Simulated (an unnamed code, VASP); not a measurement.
# Two plane-wave programs on Na4Hg

```
CELL_PARAMETERS angstrom
-3.61100 3.61100 3.61100
3.61100 -3.61100 3.61100
3.61100 3.61100 -3.61100
ATOMIC_POSITIONS crystal
Na 0.00000 0.00000 0.50000
Na 0.50000 0.00000 0.00000
Na 0.00000 0.50000 0.00000
Na 0.50000 0.50000 0.50000
Hg 0.00000 0.00000 0.00000
```

Change from the starting cell: species swapped into the Hg4Pt type (Im-3m, No. 229).

Alike in both runs: functional PBE; k mesh 8 × 8 × 8; occupations gaussian, width 0.1 eV; no spin polarisation.

The unnamed code relaxed the structure, and its values are those at the end. VASP's run is a single point on that final structure, the one shown.

```csv
,VASP,unnamed code
version,VASP 6.6.1,unnamed code
potentials or method,"VASP PAW PBE potentials, release 64 (Na_pv, Hg)","scalar-relativistic, plane waves, PAW"
plane-wave cutoff (eV),520,420
valence electrons in the cell,40,56
```

```csv
,VASP,unnamed code,unnamed code less VASP
gap on the k mesh at the Fermi level (eV),none,none,-
pressure (GPa),0.0,0.0,+0.01
```

A gap of «none» marks a metal or a gap that the smearing closes. VASP's potentials hold 40 valence electrons a cell and the unnamed code's 56, so a difference there can come from the potentials and not from the codes.

Spin-orbit coupling is off throughout.

Time and hardware:

- unnamed code: 31 s of wall time on 1 thread of an Arm Neoverse V2, started by `dft run input.yaml --threads 1 --pin off --max-ram 2048MiB --backend cpu --events-out ev --progress --plain --runs-dir out`.

Each run was timed once on a shared host, so it is rough. The unnamed code's time covers its whole relaxation, of 4 steps. The unnamed code was a development build. These times show the scale of the cost.
